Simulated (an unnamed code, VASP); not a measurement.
One calculation of Cu2Re, two programs

File INCAR:

```
SYSTEM = Cu2Re
  PREC = Accurate
  ENCUT = 600
  EDIFF = 1E-6
  ISMEAR = 0
  SIGMA = 0.1
  LREAL = .False.
  LASPH = .True.
  NELM = 100
  ALGO = Fast
  ISIF = 3
  LWAVE = .False.
  LCHARG = .False.
  GGA = PE
  IBRION = 2
  NSW = 90
  EDIFFG = -0.04
```

The input KPOINTS:

```
Automatic mesh
0
Gamma
  6 6 6
  0 0 0
```

Contents of POSCAR:

```
Cu2Re
1.0
    0.0000000000      2.6933163454      2.6933163454
    2.6933163454      0.0000000000      2.6933163454
    2.6933163454      2.6933163454      0.0000000000
Cu Re
2 1
Direct
    0.2500000000      0.2500000000      0.2500000000
    0.7500000000      0.7500000000      0.7500000000
    0.0000000000      0.0000000000      0.0000000000
```

Input for the unnamed code:

```yaml
crystal:
  lattice:
    - [0.0, 2.6933163454, 2.6933163454]
    - [2.6933163454, 0.0, 2.6933163454]
    - [2.6933163454, 2.6933163454, 0.0]
  atoms:
    - { symbol: Cu, position: [0.25, 0.25, 0.25] }
    - { symbol: Cu, position: [0.75, 0.75, 0.75] }
    - { symbol: Re, position: [0.0, 0.0, 0.0] }
basis:
  ecutwfc: 420
kpoints:
  mp_grid: { grid: [6, 6, 6] }
hamiltonian:
  xc: pbe
scf:
  occupations: { method: gaussian, width: 0.1 }
  lower_state_search: "off"
output:
  forces: true
  stress: true
  eigenvalues: true
relax:
  adjacent_minimum: "off"
  f_tol: 0.04
  max_steps: 70
  cell: { stress_tol: 0.4 }
```

Alike in both runs: task relaxation of cell and atoms; functional PBE; k mesh 6 × 6 × 6; occupations gaussian, width 0.1 eV; no spin polarisation.

|  | VASP | unnamed code |
| --- | --- | --- |
| version | VASP 6.6.1 | unnamed code |
| potentials or method | VASP PAW PBE potentials, release 64 (Cu, Re), cutoff 600 eV | scalar-relativistic, plane waves, PAW |
| valence electrons in the cell | 29 | 53 |

|  | VASP | unnamed code | unnamed code less VASP |
| --- | --- | --- | --- |
| gap on the k mesh at the Fermi level, each at its own relaxed structure (eV) | none | none | - |
| relaxed volume (Å³/atom) | 15.85 | 15.82 | -0.026 |
| relaxed cell length with the largest relative difference (Å) | 4.067 | 4.064 | -0.0023 |

A gap of «none» marks a metal or a gap that the smearing closes. VASP's potentials hold 29 valence electrons a cell and the unnamed code's 53, so a difference there can come from the potentials and not from the codes.

Spin-orbit coupling is off throughout. Noted on VASP's run: the volume moved by over 15 %.

Time and hardware:

|  | unnamed code | VASP |
| --- | --- | --- |
| wall time | 12 s | not given |
| run on | 1 thread | 1 core |
| processor | Arm Neoverse V1 | Intel Xeon 8259CL |
| launch command | `dft run input.yaml --threads 1 --pin off --max-ram 2560MiB --backend cpu --events-out ev --progress --plain --runs-dir out` | `mpirun -np 1 vasp_std > vasp.out` |

Each time is that of a single run on a shared host, so it is rough. The unnamed code's time covers its whole relaxation, of 7 steps. The unnamed code was a development build.
